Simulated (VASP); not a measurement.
**InAs (e600): single point with PBEsol**

Crystal: InAs (e600).

```
In As
1.0
     0.05011    3.07951    3.07951
     3.07951    0.05011    3.07951
     3.07951    3.07951    0.05011
In As
1 1
Cartesian
  0.0079 0.0079 0.0079
  1.5444 1.5444 1.5444
```

This cell differs from its parent crystal: strained cell.

```json
{
 "Program": "VASP 6.6.1",
 "Task": "single point",
 "Functional": "PBEsol",
 "Potentials or basis": "VASP PAW PBE potentials, release 64 (In_d, As)",
 "Cutoff": "500 eV",
 "k mesh": "12 × 12 × 12",
 "Occupations": "gaussian, width 0.1 eV",
 "Spin": "no spin polarisation"
}
```

- Pressure: -0.5 GPa
- Band gap on the k mesh: zero (filled and empty bands touch)

Forces in eV/Å, atoms in the order of the input:
```
In   0.001  0.001  0.001
As  -0.001 -0.001 -0.001
```

Stress tensor (GPa, compression positive):
```
-0.49 -0.59 -0.59
-0.59 -0.49 -0.59
-0.59 -0.59 -0.49
```

Levels at points of the mesh, in eV from the Fermi level:
| k point | band 5 | band 6 | band 7 | band 8 | band 9 | band 10 | band 11 | band 12 | band 13 | band 14 |
| --- | --- | --- | --- | --- | --- | --- | --- | --- | --- | --- |
| (0.00, 0.00, 0.00) | -14.25 | -11.79 | -0.55 | -0.20 | -0.04 | -0.04 | 3.60 | 3.83 | 3.83 | 7.13 |
| (0.50, 0.00, 0.00) | -14.24 | -10.38 | -5.74 | -1.13 | -1.03 | 0.65 | 4.45 | 4.50 | 6.56 | 8.67 |
| (0.50, 0.50, 0.00) | -14.23 | -9.89 | -5.85 | -2.42 | -2.26 | 1.36 | 1.91 | 8.63 | 8.88 | 9.08 |
| (0.50, 0.50, 0.50) | -14.25 | -10.47 | -5.81 | -0.95 | -0.95 | 0.91 | 4.62 | 4.62 | 6.63 | 8.57 |

Wall time 92 s on 1 thread of Intel(R) Xeon(R) Platinum 8375C CPU @ 2.90GHz (Ice Lake) (shared host), peak memory 0.3 GiB.

Caveat: the cell differs from its parent crystal (strained cell); the PAW data sets were made with another functional, which shifts forces and pressure a little; spin-orbit coupling is left out, which moves the levels of the heavy elements.
